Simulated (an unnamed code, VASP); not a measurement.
## YC2N2: VASP beside the unnamed code

```xyz
10
Lattice="7.7584 0.0000 0.0000 0.0000 7.7584 0.0000 0.0000 0.0000 3.6038" Properties=species:S:1:pos:R:3 pbc="T T T"
Y     0.0000    0.0000    0.0000
Y     3.8792    3.8792    0.0000
C     1.4892    6.2692    0.0000
C     6.2692    1.4892    0.0000
C     1.4892    1.4892    0.0000
C     6.2692    6.2692    0.0000
N     2.3165    5.4419    0.0000
N     5.4419    2.3165    0.0000
N     2.3165    2.3165    0.0000
N     5.4419    5.4419    0.0000
```

Alike in both runs: task relaxation of cell and atoms; functional PBE; k mesh 2 × 2 × 6; occupations gaussian, width 0.1 eV; no spin polarisation.

|  | VASP | unnamed code |
| --- | --- | --- |
| version | VASP 6.6.1 | unnamed code |
| potentials or method | VASP PAW PBE potentials, release 64 (Y_sv, C, N), cutoff 600 eV | scalar-relativistic, plane waves, PAW |
| valence electrons in the cell | 58 | 58 |

The unnamed code gave:

* gap on the k mesh at the Fermi level, each at its own relaxed structure (eV): none
* relaxed volume (Å³/atom): 27.17
* relaxed length of the cell vector where the two differ most in proportion (Å): 3.746

Problem. Which values does VASP return?

Solution. gap on the k mesh at the Fermi level, each at its own relaxed structure (eV): none; relaxed volume (Å³/atom): 27.07; relaxed length of the cell vector where the two differ most in proportion (Å): 3.713.

A gap of «none» marks a metal or a gap that the smearing closes.

The k mesh is coarse, so the values compare programs but aren't converged. Noted on VASP's run: the standard files for N, O and F lose accuracy on very short bonds; the volume moved by over 15 %.

How long it took:

|  | VASP | unnamed code |
| --- | --- | --- |
| wall time | not given | 63 s |
| run on | 1 core | 1 thread |
| processor | AMD EPYC 7R13 (Zen 3) | Intel Xeon Platinum 8259CL (Skylake/Cascade Lake) |
| launch command | `mpirun -np 1 vasp_std > vasp.out` | `dft run input.yaml --threads 1 --pin off --max-ram 2560MiB --backend cpu --events-out ev --progress --plain --runs-dir out` |

Each run was timed once on a host shared with other jobs, which can slow it. The unnamed code's time covers its whole relaxation, of 8 steps. The unnamed code was a development build.
